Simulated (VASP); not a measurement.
# BaO in VASP: a series of runs

Aim: see how the results for BaO move with the level of theory and the settings. Levels: HSE06, PBE. Tasks: single point.

All numbers are computed with VASP 6.6.1; they aren't measurements. Logs are shortened: lines on timing, memory, paths and dates and some standing lists are left out, and cuts for length are marked.

**1. The cell of the first run**

The structure is cubic, space group Fm-3m (No. 225). Conventional cell: a = 5.573 Å, b = 5.573 Å, c = 5.573 Å, α = 90.00°, β = 90.00°, γ = 90.00°. Ba (site symmetry m-3m) has 6 O at 2.79 Å within 3.7 Å. O (site symmetry m-3m) has 6 Ba at 2.79 Å within 3.7 Å.

**2. Single point, HSE06**

File POSCAR:

```
BaO
1.0
    0.0000000000      2.7866632411      2.7866632411
    2.7866632411      0.0000000000      2.7866632411
    2.7866632411      2.7866632411      0.0000000000
Ba O
1 1
Direct
    0.0000000000      0.0000000000      0.0000000000
    0.5000000000      0.5000000000      0.5000000000
```

File INCAR.step1:

```
SYSTEM = BaO
PREC     = Accurate       ! precision mode
ENCUT    = 520            ! plane-wave cutoff, eV
EDIFF    = 1E-5           ! SCF threshold, eV
ISMEAR   = 0              ! smearing method
SIGMA    = 0.02           ! smearing width, eV
LREAL    = .False.        ! projectors in reciprocal space
LASPH    = .True.         ! aspherical terms in the spheres
NELM     = 120            ! most SCF steps
ALGO     = Normal         ! electronic algorithm
ISIF     = 2              ! what is computed and relaxed
LWAVE    = .True.         ! write WAVECAR
LCHARG   = .False.        ! write CHGCAR
NBANDS   = 15             ! bands
GGA      = PE             ! functional
GGA_COMPAT= .False.
```

File INCAR.step2:

```
SYSTEM = BaO
PREC     = Accurate       ! precision mode
ENCUT    = 520            ! plane-wave cutoff, eV
EDIFF    = 1E-6           ! SCF threshold, eV
ISMEAR   = 0              ! smearing method
SIGMA    = 0.02           ! smearing width, eV
LREAL    = .False.        ! projectors in reciprocal space
LASPH    = .True.         ! aspherical terms in the spheres
NELM     = 120            ! most SCF steps
ALGO     = Normal         ! electronic algorithm
ISIF     = 2              ! what is computed and relaxed
LWAVE    = .False.        ! write WAVECAR
LCHARG   = .False.        ! write CHGCAR
GGA      = PE             ! functional
LHFCALC  = .True.         ! exact exchange
HFSCREEN = 0.2079         ! screening, 1/A
PRECFOCK = Normal       
NBANDS   = 15             ! bands
ISTART   = 1            
GGA_COMPAT= .False.
```

File KPOINTS:

```
regular mesh
0
Gamma
  6 6 6
  0 0 0
```

Potentials or basis: VASP PAW PBE potentials, release 64 (Ba_sv, O).

Run with:

```console
$ cat potpaw_PBE.64/Ba_sv/POTCAR potpaw_PBE.64/O/POTCAR > POTCAR
$ cp INCAR.step1 INCAR
$ mpirun -np 1 vasp_std > vasp.out
$ cp INCAR.step2 INCAR
$ mpirun -np 1 vasp_std > vasp.out
```

OUTCAR:

```text
SYSTEM = BaO
   PREC = Accurate
   ENCUT = 520
   EDIFF = 1E-6
   ISMEAR = 0
   LREAL = .False.
   LASPH = .True.
   NELM = 120
   ISIF = 2
   GGA = PE
   LHFCALC = .True.
   HFSCREEN = 0.2079
   PRECFOCK = Normal
   ISTART = 1

 ion  position               nearest neighbor table
   1  0.000  0.000  0.000-   2 2.79   2 2.79   2 2.79   2 2.79   2 2.79   2 2.79
   2  0.500  0.500  0.500-   1 2.79   1 2.79   1 2.79   1 2.79   1 2.79   1 2.79

  LATTYP: Found a face centered cubic cell.
 ALAT       =     5.5733264822

  Lattice vectors:

 A1 = (   0.0000000000,   2.7866632411,   2.7866632411)
 A2 = (   2.7866632411,   0.0000000000,   2.7866632411)
 A3 = (   2.7866632411,   2.7866632411,   0.0000000000)

Analysis of symmetry for initial positions (statically):
=====================================================================
 Subroutine PRICEL returns:
 Original cell was already a primitive cell.

 Routine SETGRP: Setting up the symmetry group for a
 face centered cubic supercell.

 Subroutine GETGRP returns: Found 48 space group operations
 (whereof 48 operations were pure point group operations)
 out of a pool of 48 trial point group operations.

The static configuration has the point symmetry O_h .

Analysis of symmetry for dynamics (positions and initial velocities):
=====================================================================
 Subroutine PRICEL returns:
 Original cell was already a primitive cell.

 Routine SETGRP: Setting up the symmetry group for a
 face centered cubic supercell.

 Subroutine GETGRP returns: Found 48 space group operations
 (whereof 48 operations were pure point group operations)
 out of a pool of 48 trial point group operations.

The dynamic configuration has the point symmetry O_h .

 Subroutine INISYM returns: Found 48 space group operations
 (whereof 48 operations are pure point group operations),
 and found     1 'primitive' translations

----------------------------------------------------------------------------------------

                                     Primitive cell

  volume of cell :      43.2796

  direct lattice vectors                    reciprocal lattice vectors
     0.000000000  2.786663241  2.786663241    -0.179426058  0.179426058  0.179426058
     2.786663241  0.000000000  2.786663241     0.179426058 -0.179426058  0.179426058
     2.786663241  2.786663241  0.000000000     0.179426058  0.179426058 -0.179426058

  length of vectors
[... 90 lines left out ...]
   IALGO  =     38    algorithm
   IMIX   =      1    mixing-type and parameters
     AMIX     =   0.40;   BMIX     =  1.00
     AMIX_MAG =   1.60;   BMIX_MAG =  1.00
  volume/ion in A,a.u.               =      21.64       146.03
  Fermi-wavevector in a.u.,A,eV,Ry     =   1.174953  2.220338 18.783027  1.380514
  Thomas-Fermi vector in A             =   2.311341
   LORBIT       =      0    0 simple, 1 ext, 2 COOP (PROOUT), +10 PAW based schemes
   GGA     = PE    functional components
   LHFCALC =     T    Hartree Fock is set to
   PRECFOCK=normal    Normal, Fast or Accurate (Low or Medium for compatibility)
   ENCUT4O =  -1.0   cutoff for four orbital integrals eV
   NKREDX  =     1    reduce k-point grid by
   NKREDY  =     1    reduce k-point grid by
   NKREDZ  =     1    reduce k-point grid by
   AEXX    =    0.2500 exact exchange contribution
   HFSCREEN=    0.2079 screening length (either q_TF or 0.3 A-1)
   HFSCREENC=   0.2079 screening length for correlation (either q_TF or 0.3 A-1)
   ENCUTFOCK=  -1.0 apply spherical cutoff to Coloumb kernel
   IVDW    =     0    specifies the selected vdW correction
   LEPSILON=     F    determine dielectric tensor
   LRPA    =     F    only Hartree local field effects (RPA)
 non-spin polarized calculation
 Gauss-broadening in eV      SIGMA  =   0.02
  energy-cutoff  :      520.00
  volume of cell :       43.28
 maximum number of plane-waves:      1211
 NGX is ok and might be reduce to    30

 number of electron      16.0000000 magnetization

 Free energy of the ion-electron system (eV)
  ---------------------------------------------------
  ext. energy  EPLUGINS =         0.00000000
  ---------------------------------------------------
  free energy    TOTEN  =       -13.86257567 eV

  energy without entropy =      -13.86257567  energy(sigma->0) =      -13.86257567

 E-fermi :   0.9966     XC(G=0):  -7.8868

 val. band max:        0.7996858463   @ k =   0.5000   0.5000   0.0000
 cond. band min:       4.1081080517   @ k =   0.5000   0.5000   0.0000
 fundamental gap:      3.3084222054
 Fermi energy:         0.9965753039

 k-point     1 :       0.0000    0.0000    0.0000
  band No.  band energies     occupation
      1     -26.6081      2.00000
      2     -15.6592      2.00000
      3     -10.0589      2.00000
      4     -10.0589      2.00000
      5     -10.0589      2.00000
      6       0.4575      2.00000
      7       0.4575      2.00000
      8       0.4575      2.00000
      9       5.5900      0.00000
     10       6.9147      0.00000
     11       6.9147      0.00000
     12       6.9147      0.00000
     13       9.2090      0.00000
     14       9.2090      0.00000
[... 257 lines left out ...]
      2     -15.9667      2.00000
      3     -11.3608      2.00000
      4     -10.9040      2.00000
      5     -10.2731      2.00000
      6      -0.2808      2.00000
      7       0.5771      2.00000
      8       0.6834      2.00000
      9       5.4251      0.00000
     10       8.4377      0.00000
     11       8.9097      0.00000
     12      11.9263      0.00000
     13      12.1359      0.00000
     14      14.3816      0.00000
     15      14.6779      0.00000

------------------------ aborting loop because EDIFF is reached ----------------------------------------

  FORCE on cell =-STRESS in cart. coord.  units (eV):
  Direction    XX          YY          ZZ          XY          YZ          ZX
  --------------------------------------------------------------------------------------
  -------------------------------------------------------------------------------------
  Total       -0.0352168     -0.0352168     -0.0352168      0.0000000      0.0000000     -0.0000000
  in kB       -1.3036965     -1.3036965     -1.3036965      0.0000000      0.0000000     -0.0000000
  external PRESSURE =      -1.3036965 kB  Pullay stress =       0.0000000 kB

 VOLUME and BASIS-vectors are now :
 -----------------------------------------------------------------------------
  energy-cutoff  :      520.00
  volume of cell :       43.28
      direct lattice vectors                 reciprocal lattice vectors
     0.000000000  2.786663241  2.786663241    -0.179426058  0.179426058  0.179426058
     2.786663241  0.000000000  2.786663241     0.179426058 -0.179426058  0.179426058
     2.786663241  2.786663241  0.000000000     0.179426058  0.179426058 -0.179426058

 POSITION                                       TOTAL-FORCE (eV/Angst)
 -----------------------------------------------------------------------------------
      0.00000      0.00000      0.00000        -0.000000     -0.000000     -0.000000
      2.78666      2.78666      2.78666         0.000000      0.000000      0.000000
 -----------------------------------------------------------------------------------
    total drift:                                0.000000      0.000000      0.000000

  FREE ENERGIE OF THE ION-ELECTRON SYSTEM (eV)
  ---------------------------------------------------
  free  energy   TOTEN  =       -13.8625756650 eV

  energy  without entropy=      -13.8625756650  energy(sigma->0) =      -13.86257567
```

OUTCAR.step1:

```text
SYSTEM = BaO
   PREC = Accurate
   ENCUT = 520
   EDIFF = 1E-5
   ISMEAR = 0
   LREAL = .False.
   LASPH = .True.
[... 499 lines left out ...]
      0.00000      0.00000      0.00000         0.000000     -0.000000     -0.000000
      2.78666      2.78666      2.78666        -0.000000      0.000000      0.000000
 -----------------------------------------------------------------------------------
    total drift:                                0.000000      0.000000      0.000000

  FREE ENERGIE OF THE ION-ELECTRON SYSTEM (eV)
  ---------------------------------------------------
  free  energy   TOTEN  =       -11.8043816514 eV

  energy  without entropy=      -11.8043816514  energy(sigma->0) =      -11.80438165
```

OSZICAR.step1:

```text
N       E                     dE             d eps       ncg     rms          rms(c)
DAV:   1     0.817178478691E+02    0.81718E+02   -0.78529E+03   480   0.991E+02
DAV:   2    -0.104338070541E+02   -0.92152E+02   -0.82295E+02   753   0.196E+02
DAV:   3    -0.143731419618E+02   -0.39393E+01   -0.39194E+01   579   0.423E+01
DAV:   4    -0.144166949896E+02   -0.43553E-01   -0.43549E-01   594   0.446E+00
DAV:   5    -0.144174869602E+02   -0.79197E-03   -0.79197E-03   585   0.553E-01    0.949E+00
DAV:   6    -0.120692574041E+02    0.23482E+01   -0.88517E+00   494   0.216E+01    0.624E+00
DAV:   7    -0.118283569944E+02    0.24090E+00   -0.66717E-01   558   0.630E+00    0.216E+00
DAV:   8    -0.118040810175E+02    0.24276E-01   -0.10682E-01   571   0.325E+00    0.545E-01
DAV:   9    -0.118030904541E+02    0.99056E-03   -0.10213E-02   571   0.941E-01    0.165E-01
DAV:  10    -0.118043963994E+02   -0.13059E-02   -0.27935E-03   508   0.411E-01    0.489E-02
DAV:  11    -0.118043740567E+02    0.22343E-04   -0.16006E-04   592   0.104E-01    0.273E-02
DAV:  12    -0.118043816514E+02   -0.75947E-05   -0.22334E-05   514   0.404E-02
   1 F= -.11804382E+02 E0= -.11804382E+02  d E =-.118661E-41
```

It took 32 min on 1 thread of Intel Xeon Platinum 8488C (Sapphire Rapids), shared host; peak memory 0.29 GiB.

What came out:

```yaml
Free_energy: -13.8626 eV
Pressure: -0.1 GPa
Band_gap_on_the_k_mesh: 3.31 eV
```

Caveat: the PAW data sets were made with another functional, which shifts forces and pressure a little; spin-orbit coupling is left out, which moves the levels of the heavy elements. A k mesh can miss the band edges.

(Part 1 of 2 ends here.)
